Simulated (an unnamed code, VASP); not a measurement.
Given: the input of a run of the unnamed code on AlAs.

input.yaml

```yaml
crystal:
  lattice:
    - [0.0, 2.8859121326, 2.8859121326]
    - [2.8859121326, 0.0, 2.8859121326]
    - [2.8859121326, 2.8859121326, 0.0]
  atoms:
    - { symbol: As, position: [0.25, 0.25, 0.25] }
    - { symbol: Al, position: [0.0, 0.0, 0.0] }
hamiltonian:
  xc: revpbe
  pseudopotentials: { kind: paw }
  dispersion: d4
kpoints:
  mp_grid: { grid: [8, 8, 8] }
scf:
  occupations: { method: fermi_dirac, width: 0.1 }
output:
  forces: true
  stress: true
  eigenvalues: true
```

Potentials or basis: unnamed-code PAW.

Command:

```bash
$ dft run input.yaml --threads 1 --pin off --max-ram 3584MiB --backend cpu --events-out ev --progress --plain --runs-dir out
```

Q: Translate it to VASP 6.6.1. Potentials there: VASP PAW PBE potentials, release 64 (As, Al).

A: As run (the cutoff follows the program's own potentials):

The input INCAR:

```
  ALGO = Normal
  EDIFF = 1E-6
  ENCUT = 500
  GGA = RE
  GGA_COMPAT = F
  ISIF = 2
  ISMEAR = -1
  IVDW = 13
  LASPH = T
  LCHARG = F
  LREAL = F
  LWAVE = F
  NBANDS = 11
  NELM = 120
  PREC = Accurate
  SIGMA = 0.1
```

The input KPOINTS:

```
k-points
0
Gamma
  8 8 8
```

File POSCAR:

```
AlAs
1.0
    0.0000000000      2.8859121326      2.8859121326
    2.8859121326      0.0000000000      2.8859121326
    2.8859121326      2.8859121326      0.0000000000
As Al
1 1
Direct
    0.2500000000      0.2500000000      0.2500000000
    0.0000000000      0.0000000000      0.0000000000
```

Potentials or basis: VASP PAW PBE potentials, release 64 (As, Al).

Run with:

```bash
$ cat potpaw_PBE.64/As/POTCAR potpaw_PBE.64/Al/POTCAR > POTCAR
$ mpirun -np 1 vasp_std > vasp.out
```

Both were run:

|  | VASP | unnamed code | unnamed code less VASP |
| --- | --- | --- | --- |
| gap on the k mesh at the Fermi level (eV) | 1.59 | 1.60 | +0.007 |
| least direct gap on the mesh (eV) | 1.71 | 1.70 | -0.005 |
| pressure (GPa) | -4.3 | -4.4 | -0.09 |

VASP's potentials were made for PBE, not for revPBE. VASP's potentials hold 8 valence electrons a cell and the unnamed code's 18, so a difference there can come from the potentials and not from the codes.

Run times:

|  | unnamed code | VASP |
| --- | --- | --- |
| wall time | 1.7 s | not given |
| run on | 1 thread | 1 core |
| processor | Intel Xeon at 2.3 GHz | AMD EPYC 7R13 |
| launch command | `dft run input.yaml --threads 1 --pin off --max-ram 3584MiB --backend cpu --events-out ev --progress --plain --runs-dir out` | `mpirun -np 1 vasp_std > vasp.out` |

Each time is that of a single run on a host shared with other jobs, which can slow it. A time includes anything else that the run computed. The unnamed code was a development build.
